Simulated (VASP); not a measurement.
Write the native input for VASP 6.6.1 that does the following.

```
Task                   : relaxation of cell and atoms
Functional             : PBEsol
Potentials or basis    : VASP PAW PBE potentials, release 64 (Pb_d)
Cutoff                 : 500 eV
k mesh                 : 14 × 14 × 14
Occupations            : gaussian, width 0.1 eV
Spin                   : no spin polarisation
Dipole correction      : no
Further INCAR settings : ALGO = Normal; EDIFF = 1e-07; IBRION = 2; EDIFFG = -0.005; NSW = 70; ISIF = 3
```

The structure of Pb lies in POSCAR:

```
Pb
1.0
    0.0000000000      2.5209979029      2.5209979029
    2.5209979029      0.0000000000      2.5209979029
    2.5209979029      2.5209979029      0.0000000000
Pb
1
Direct
    0.0000000000      0.0000000000      0.0000000000
```

One way to write it, as run:

INCAR

```
SYSTEM = Pb
PREC     = Accurate       ! precision mode
ENCUT    = 500            ! plane-wave cutoff, eV
EDIFF    = 1E-7           ! SCF threshold, eV
ISMEAR   = 0              ! smearing method
SIGMA    = 0.1            ! smearing width, eV
LREAL    = .False.        ! projectors in reciprocal space
LASPH    = .True.         ! aspherical terms in the spheres
NELM     = 120            ! most SCF steps
ALGO     = Normal         ! electronic algorithm
ISIF     = 3              ! what is computed and relaxed
LWAVE    = .False.        ! write WAVECAR
LCHARG   = .False.        ! write CHGCAR
GGA      = PS             ! functional
IBRION   = 2              ! ionic algorithm
NSW      = 70             ! ionic steps
EDIFFG   = -0.005         ! ionic threshold
GGA_COMPAT= .False.      
NELMIN   = 4
```

KPOINTS

```
regular mesh
0
Gamma
  14 14 14
  0 0 0
```

Potentials or basis: VASP PAW PBE potentials, release 64 (Pb_d).

Launch:

```bash
$ cat potpaw_PBE.64/Pb_d/POTCAR > POTCAR
$ mpirun -np 1 vasp_std > vasp.out
```

It gave:

```
Relaxed volume                        : 30.00 Å³/atom
Relaxed cell                          : a = 3.488 Å, b = 3.488 Å, c = 3.488 Å, α = 60.00°, β = 60.00°, γ = 60.00°
Space group after relaxing (to 0.1 Å) : Fm-3m (No. 225)
Energy gained by relaxing             : 18.2 meV/atom
Ionic steps                           : 3
Pressure after relaxing               : 0.0 GPa
Band gap on the k mesh                : zero (bands 7 and 8 overlap by 9.09 eV)
```

Caveat: the PAW data sets were made with another functional, which shifts forces and pressure a little; spin-orbit coupling is left out, which moves the levels of the heavy elements.

Run time: 72 s on 1 thread of Intel Xeon 8481C (shared host), peak memory 0.19 GiB.
